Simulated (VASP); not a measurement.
Wanted: the native input for a VASP 6.6.1 run.

* Task: single point
* Functional: PBEsol
* Potentials or basis: VASP PAW PBE potentials, release 64 (Ba_sv, Hf_pv, Zr_sv, O)
* Cutoff: 600 eV
* k mesh: 1 × 1 × 1, shifted
* Occupations: fermi-dirac, width 0.05 eV
* Spin: no spin polarisation
* Dipole correction: no
* Further INCAR settings: LREAL = Auto; ALGO = Normal; EDIFF = 1e-06; NBANDS = 179; ISYM = 0

The structure of Ba8Hf7ZrO24 lies in POSCAR:

```
Ba8Hf7ZrO24
1.0
    8.3207725373      0.0000000000      0.0000000000
    0.0000000000      8.3207725373      0.0000000000
    0.0000000000      0.0000000000      8.3207725373
Ba Hf Zr O
8 7 1 24
Direct
    0.9995060000      0.9992190000      0.9998190000
    0.9997250000      0.9993020000      0.5002100000
    0.9997480000      0.4992760000      0.9998660000
    0.9997660000      0.4994110000      0.4998780000
    0.4991900000      0.9990410000      0.0001390000
    0.4994810000      0.9989810000      0.5001700000
    0.4993380000      0.4994940000      0.9999370000
    0.4996890000      0.4992080000      0.5002780000
    0.2492160000      0.2492320000      0.2501220000
    0.2494320000      0.2492380000      0.7501270000
    0.2495240000      0.7492900000      0.2500630000
    0.2495530000      0.7492610000      0.7499770000
    0.7494270000      0.2492680000      0.7501470000
    0.7495560000      0.7492610000      0.2500200000
    0.7495550000      0.7492940000      0.7500780000
    0.7492410000      0.2492430000      0.2500490000
    0.2478930000      0.2495460000      0.0001000000
    0.2496680000      0.2488990000      0.5001910000
    0.2497730000      0.7490350000      0.0000370000
    0.2492030000      0.7497600000      0.5001100000
    0.7500480000      0.2489230000      0.9993280000
    0.7478210000      0.2500560000      0.5009430000
    0.7490690000      0.7499870000      0.0000860000
    0.7496090000      0.7488150000      0.5001930000
    0.9998940000      0.2503870000      0.2510010000
    0.9993190000      0.2479890000      0.7491300000
    0.9994830000      0.7481970000      0.2500260000
    0.9995390000      0.7505560000      0.7505070000
    0.4982550000      0.2479140000      0.2490330000
    0.4991480000      0.2502400000      0.7511250000
    0.4993590000      0.7505320000      0.2504650000
    0.4993540000      0.7481930000      0.7498130000
    0.2479840000      0.9992790000      0.2498790000
    0.2505140000      0.9991650000      0.7505890000
    0.2502830000      0.4993470000      0.2504690000
    0.2481460000      0.4992840000      0.7497550000
    0.7504320000      0.9984960000      0.2506070000
    0.7480560000      0.9993480000      0.7495810000
    0.7479790000      0.5000560000      0.2495750000
    0.7504190000      0.4993610000      0.7509480000
```

These files were run (other wordings do the same):

INCAR

```
SYSTEM = Ba8Hf7ZrO24
  ALGO = Normal
  EDIFF = 1E-6
  ENCUT = 600
  GGA = PS
  GGA_COMPAT = .False.
  ISIF = 2
  ISMEAR = -1
  ISYM = 0
  LASPH = .True.
  LCHARG = .True.
  LELF = .True.
  LREAL = Auto
  LVHAR = .True.
  LWAVE = .False.
  NBANDS = 179
  NELM = 120
  PREC = Accurate
  SIGMA = 0.05
```

KPOINTS

```
Automatic mesh
0
Gamma
  1 1 1
  0.25 0.25 0.25
```

Potentials or basis: VASP PAW PBE potentials, release 64 (Ba_sv, Hf_pv, Zr_sv, O).

Command:

```console
$ cat potpaw_PBE.64/Ba_sv/POTCAR potpaw_PBE.64/Hf_pv/POTCAR potpaw_PBE.64/Zr_sv/POTCAR potpaw_PBE.64/O/POTCAR > POTCAR
$ mpirun -np 1 vasp_std > vasp.out
```

Results of the run:

| Item | Value |
| --- | --- |
| Pressure | -0.3 GPa |
| Largest force | 0.179 eV/Å |
| Band gap on the k mesh | 4.27 eV |

Caveat: the PAW data sets were made with another functional, which shifts forces and pressure a little; spin-orbit coupling is left out, which moves the levels of the heavy elements; a shifted mesh leaves out Γ, where band edges can lie.

It took 28 min on 1 thread of Oxide Virtual Turin-like Processor (shared host), peak memory 0.88 GiB.
